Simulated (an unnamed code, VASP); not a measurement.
**One calculation of Sn3S5, two programs**

```
CELL_PARAMETERS angstrom
3.77952 2.18210 5.63815
-3.77952 2.18210 5.63815
0.00000 -4.36421 5.63815
ATOMIC_POSITIONS crystal
Sn 0.75831 0.24169 0.50000
Sn 0.50000 0.75831 0.24169
Sn 0.24169 0.50000 0.75831
S 0.09972 0.90028 0.50000
S 0.50000 0.09972 0.90028
S 0.90028 0.50000 0.09972
S 0.39482 0.39482 0.39482
S 0.60518 0.60518 0.60518
```

Alike in both runs: functional PBE; k mesh 6 × 6 × 6; occupations gaussian, width 0.1 eV; no spin polarisation.

The unnamed code relaxed the structure, and its values are those at the end. VASP's run is a single point on that final structure, the one shown.

```csv
,VASP,unnamed code
version,VASP 6.6.1,unnamed code
potentials or method,"VASP PAW PBE potentials, release 64 (Sn_d, S)","scalar-relativistic, plane waves, PAW"
plane-wave cutoff (eV),520,420
valence electrons in the cell,72,72
```

|  | VASP | unnamed code | unnamed code less VASP |
| --- | --- | --- | --- |
| gap on the k mesh at the Fermi level (eV) | none | none | - |
| pressure (GPa) | -0.1 | 0.0 | +0.06 |
| rms of the force components (eV/Å) | 0.004 | 0.001 | -0.0036 |

A gap of «none» marks a metal or a gap that the smearing closes.

Time and hardware:

|  | unnamed code | VASP |
| --- | --- | --- |
| wall time | 265 s | not given |
| run on | 1 thread | 1 core |
| processor | Intel Xeon Platinum 8259CL (Skylake/Cascade Lake) | Intel Xeon 6975P-C (Granite Rapids) |
| launch command | `dft run input.yaml --threads 1 --pin off --max-ram 2560MiB --backend cpu --events-out ev --progress --plain --runs-dir out` | `mpirun -np 1 vasp_std > vasp.out` |

Each time is that of a single run on a shared host, so it is rough. The unnamed code's time covers its whole relaxation, of 8 steps. The unnamed code was a development build. These times show the scale of the cost.
